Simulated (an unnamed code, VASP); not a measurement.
One calculation of Cr, two programs

INCAR

```
ALGO     = Normal         # electronic algorithm
DIPOL    = 0.5 0.5 0.500
EDIFF    = 1E-6           # SCF threshold, eV
ENCUT    = 520            # plane-wave cutoff, eV
GGA      = PE             # functional
IDIPOL   = 3            
ISIF     = 2              # what is computed and relaxed
ISMEAR   = -1             # smearing method
ISPIN    = 2              # spin polarisation
LASPH    = T              # aspherical terms in the spheres
LCHARG   = F              # write CHGCAR
LDIPOL   = T            
LMAXMIX  = 4              # l up to which the mixer works
LORBIT   = 11             # projections on sites
LREAL    = F              # projectors in reciprocal space
LWAVE    = F              # write WAVECAR
MAGMOM   = 2              # initial moments
NBANDS   = 16             # bands
NELM     = 150            # most SCF steps
PREC     = Accurate       # precision mode
SIGMA    = 0.08           # smearing width, eV
```

KPOINTS

```
k-points
0
Gamma
  10 10 1
```

The input POSCAR:

```
Cr
1.0
    4.0283716178      0.0000000000      0.0000000000
   -2.0141858089      3.4886721569      0.0000000000
    0.0000000000      0.0000000000     16.0000000000
Cr
1
Direct
    0.0000000000      0.0000000000      0.5000000000
```

Input for the unnamed code:

```yaml
crystal:
  lattice:
    - [4.0283716178, 0.0, 0.0]
    - [-2.0141858089, 3.4886721569, 0.0]
    - [0.0, 0.0, 16.0]
  atoms:
    - { symbol: Cr, position: [0.0, 0.0, 0.5], spin: 2.0 }
magnetization:
  spin_polarized: true
kpoints:
  mp_grid: { grid: [10, 10, 1] }
scf:
  occupations: { method: fermi_dirac, width: 0.08 }
hamiltonian:
  xc: pbe
  pseudopotentials: { kind: paw }
output:
  forces: true
  stress: true
  eigenvalues: true
  populations: true
efield:
  axis: 3
  amplitude: 0
  dipole_correction: true
```

Alike in both runs: task single point; functional PBE; k mesh 10 × 10 × 1; occupations fermi-dirac, width 0.08 eV; collinear spin.

```csv
,VASP,unnamed code
version,VASP 6.6.1,unnamed code
potentials or method,"VASP PAW PBE potentials, release 64 (Cr_pv)","PAW with the unnamed code's default frozen-core files, scalar-relativistic"
plane-wave cutoff (eV),520,420
valence electrons in the cell,12,14
```

The unnamed code gave:

```
net moment per atom (μB)                                      : 5.23
size of the moment on the site where the two differ most (μB) : 4.90
```

Task: What did VASP give for the same quantities?

Result: net moment per atom (μB): 5.23; size of the moment on the site where the two differ most (μB): 4.33.

Site moments also hang on the region over which each program counts them. VASP's potentials hold 12 valence electrons a cell and the unnamed code's 14, so a difference there can come from the potentials and not from the codes.

Cost of the runs:

|  | unnamed code | VASP |
| --- | --- | --- |
| wall time | 8.4 s | not given |
| run on | 2 threads | 1 core |
| processor | Intel Xeon Platinum 8259CL (Skylake/Cascade Lake) | Intel Xeon Platinum 8488C (Sapphire Rapids) |
| launch command | `dft run input.yaml --threads 2 --pin off --max-ram 6144MiB --backend cpu --events-out ev --progress --plain --runs-dir out` | `mpirun -np 1 vasp_std > vasp.out` |

Each run was timed once on a host shared with other jobs, which can slow it. A run may also have computed things that aren't shown. The unnamed code was a development build.
